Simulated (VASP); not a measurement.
Write the native input for VASP 6.6.1 that does the following.

```yaml
Task: single point
Functional: PBE
Potentials_or_basis: VASP PAW PBE potentials, release 64 (Ir, Pt)
Cutoff: 500 eV
k_mesh: 6 × 6 × 6
Occupations: gaussian, width 0.1 eV
Spin: collinear spin
Starting_moments: "[1.0, 1.0, 1.0, 0.0] μB"
Dipole_correction: no
Further_INCAR_settings: ALGO = Normal; EDIFF = 1e-06; NBANDS = 30
```

The structure of Ir3Pt lies in POSCAR:

```
Ir3Pt
1.0
    0.0000000000      3.1243879531      3.1243879531
    3.1243879531      0.0000000000      3.1243879531
    3.1243879531      3.1243879531      0.0000000000
Ir Pt
3 1
Direct
    0.2500000000      0.2500000000      0.2500000000
    0.0000000000      0.0000000000      0.0000000000
    0.7500000000      0.7500000000      0.7500000000
    0.5000000000      0.5000000000      0.5000000000
```

The cell was generated, and may not be a known phase.

The input as run:

INCAR

```
SYSTEM = Ir3Pt
  PREC = Accurate
  ENCUT = 500
  EDIFF = 1E-6
  ISMEAR = 0
  SIGMA = 0.1
  LREAL = .FALSE.
  LASPH = .TRUE.
  NELM = 200
  ALGO = Normal
  ISIF = 2
  LWAVE = .FALSE.
  LCHARG = .TRUE.
  ISPIN = 2
  MAGMOM = 1 1 1 0
  LORBIT = 11
  LMAXMIX = 4
  GGA = PE
  LELF = .TRUE.
  LVHAR = .TRUE.
  NBANDS = 30
  GGA_COMPAT = .FALSE.
```

KPOINTS

```
regular mesh
0
G
  6 6 6
  0 0 0
```

Potentials or basis: VASP PAW PBE potentials, release 64 (Ir, Pt).

The run is started by

```sh
$ cat potpaw_PBE.64/Ir/POTCAR potpaw_PBE.64/Pt/POTCAR > POTCAR
$ mpirun -np 1 vasp_std > vasp.out
```

It gave:

```
Pressure                                              : 0.6 GPa
Net moment                                            : 1.41 μB per cell
Site moments                                          : Ir +0.45, +0.43 (each value once); Pt +0.07 μB
Valence electrons inside the program's atomic spheres : Ir 8.15, 8.18 (each value once); Pt 9.37
```

Wall time 40 s on 1 thread of Intel(R) Xeon(R) Processor (Emerald Rapids), on a shared host, peak memory 0.23 GiB.
